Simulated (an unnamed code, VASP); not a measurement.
# La in VASP and in the unnamed code

```xyz
2
Lattice="3.7500 0.0000 0.0000 -1.8750 3.2476 0.0000 0.0000 0.0000 6.0700" Properties=species:S:1:pos:R:3 pbc="T T T"
La    1.8750    1.0825    4.5525
La    0.0000    2.1651    1.5175
```

Alike in both runs: task relaxation of cell and atoms; functional PBEsol; dispersion D3(BJ); k mesh 8 × 8 × 5; occupations fermi-dirac, width 0.05 eV; no spin polarisation.

```csv
,VASP,unnamed code
version,VASP 6.6.1,unnamed code
potentials or method,"VASP PAW PBE potentials, release 64 (La)",unnamed-code PAW
plane-wave cutoff (eV),600,420
valence electrons in the cell,22,22
```

|  | VASP | unnamed code | unnamed code less VASP |
| --- | --- | --- | --- |
| gap on the k mesh at the Fermi level, each at its own relaxed structure (eV) | none | none | - |
| relaxed volume (Å³/atom) | 31.02 | 30.87 | -0.150 |
| relaxed cell length with the largest relative difference (Å) | 3.516 | 3.510 | -0.0062 |

VASP's potentials were made for PBE, not for PBEsol. A gap of «none» marks a metal or a gap that the smearing closes.

Spin-orbit coupling is off throughout. Noted on VASP's run: the volume moved by over 15 %. Noted on the unnamed code's run: the volume moved by over 15 %; the plane-wave basis is chosen anew once the cell has moved, so the energies of steps on either side of that aren't comparable.

Run times:

|  | VASP | unnamed code |
| --- | --- | --- |
| wall time | not given | 7 s |
| run on | 1 core | 2 threads |
| processor | AMD EPYC 9R45 (Zen 5) | Arm Neoverse V2 |
| launch command | `mpirun -np 1 vasp_std > vasp.out` | `dft run input.yaml --threads 2 --pin off --max-ram 5632MiB --backend cpu --events-out ev --progress --plain --runs-dir out` |

Each run was timed once on a host shared with other jobs, which can slow it. The unnamed code's time covers its whole relaxation, of 6 steps. The unnamed code was a development build. These times show the scale of the cost.
